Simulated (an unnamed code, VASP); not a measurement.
Two plane-wave programs on Si5HS

```
Si S H
1.0
     3.83356    0.00000    0.00000
    -1.91678    3.31996    0.00000
     0.00000    0.00000   32.00285
Si S H
10 2 2
Direct
  0.01157 0.00597 0.29224
  0.67774 0.33900 0.31658
  0.66639 0.33329 0.38998
  0.33301 0.66657 0.41445
  0.33334 0.66668 0.48778
  0.99997 0.99997 0.51222
  0.00030 0.00008 0.58555
  0.66693 0.33337 0.61002
  0.65558 0.32766 0.68342
  0.32175 0.66069 0.70776
  0.27764 0.63847 0.77518
  0.05574 0.02822 0.22482
  0.68324 0.84096 0.78158
  0.65013 0.82572 0.21843
```

Alike in both runs: functional PBE; dispersion D3(BJ); k mesh 9 × 9 × 1; occupations gaussian, width 0.03 eV; no spin polarisation.

The unnamed code relaxed the structure, and its values are those at the end. VASP's run is a single point on that final structure, the one shown.

|  | VASP | unnamed code |
| --- | --- | --- |
| version | VASP 6.6.1 | unnamed code |
| potentials or method | VASP PAW PBE potentials, release 64 (Si, S, H), cutoff 400 eV | scalar-relativistic, plane waves, PAW |
| valence electrons in the cell | 54 | 54 |

|  | VASP | unnamed code | unnamed code less VASP |
| --- | --- | --- | --- |
| gap on the k mesh at the Fermi level (eV) | 0.62 | 0.61 | -0.007 |
| least direct gap on the mesh (eV) | 1.41 | 1.40 | -0.010 |
| rms of the force components (eV/Å) | 0.016 | 0.001 | -0.0154 |

Cost of the runs:

|  | unnamed code | VASP |
| --- | --- | --- |
| wall time | 9.9 min | not given |
| run on | 2 threads | 1 core |
| processor | Arm Neoverse N1 | Intel Xeon Platinum 8559C (Emerald Rapids) |
| launch command | `dft run input.yaml --threads 2 --pin off --max-ram 5120MiB --backend cpu --events-out ev --progress --plain --runs-dir out` | `mpirun -np 1 vasp_std > vasp.out` |

Each run was timed once on a host shared with other jobs, which can slow it. The unnamed code's time covers its whole relaxation, of 8 steps. The unnamed code was a development build. These times show the scale of the cost.
